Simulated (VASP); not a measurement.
Set up this calculation in VASP 6.6.1, as the native input.

```
Task                   : single point
Functional             : LDA
Potentials or basis    : VASP PAW LDA potentials, release 64 (Sr_sv, Mg)
Cutoff                 : 600 eV
k mesh                 : 3 × 3 × 2
Occupations            : fermi-dirac, width 0.02 eV
Spin                   : no spin polarisation
Dipole correction      : no
Further INCAR settings : ALGO = Normal; EDIFF = 1e-06; NBANDS = 13
```

The structure of SrMg lies in POSCAR:

```
SrMg
1.0
    4.0516740000      0.0000000000      0.0000000000
   -2.0258370000      3.5088530000      0.0000000000
    0.0000000000      0.0000000000      5.5893800000
Sr Mg
1 1
Direct
    0.0012582653     -0.0011396095     -0.0005466018
    0.6621306150      0.3374416300      0.5019703874
```

These files were run (other wordings do the same):

INCAR

```
  PREC = Accurate
  ENCUT = 600
  EDIFF = 1E-6
  ISMEAR = -1
  SIGMA = 0.02
  LREAL = False
  LASPH = True
  NELM = 120
  ALGO = Normal
  ISIF = 2
  LWAVE = False
  LCHARG = False
  GGA = CA
  NBANDS = 13
  GGA_COMPAT = False
```

KPOINTS

```
regular mesh
0
Gamma
  3 3 2
```

Potentials or basis: VASP PAW LDA potentials, release 64 (Sr_sv, Mg).

Command:

```bash
$ cat potpaw_LDA.64/Sr_sv/POTCAR potpaw_LDA.64/Mg/POTCAR > POTCAR
$ mpirun -np 1 vasp_std > vasp.out
```

It gave:

```json
{
  "Pressure": "-1.6 GPa",
  "Largest force": "0.034 eV/Å",
  "Band gap on the k mesh": "zero (bands 6 and 7 overlap by 0.47 eV)"
}
```

Caveat: the k points lie up to 0.60 Å⁻¹ apart.

Run time: 15 s on 1 thread of Intel(R) Xeon(R) Processor (Emerald Rapids), on a shared host, peak memory 0.18 GiB.
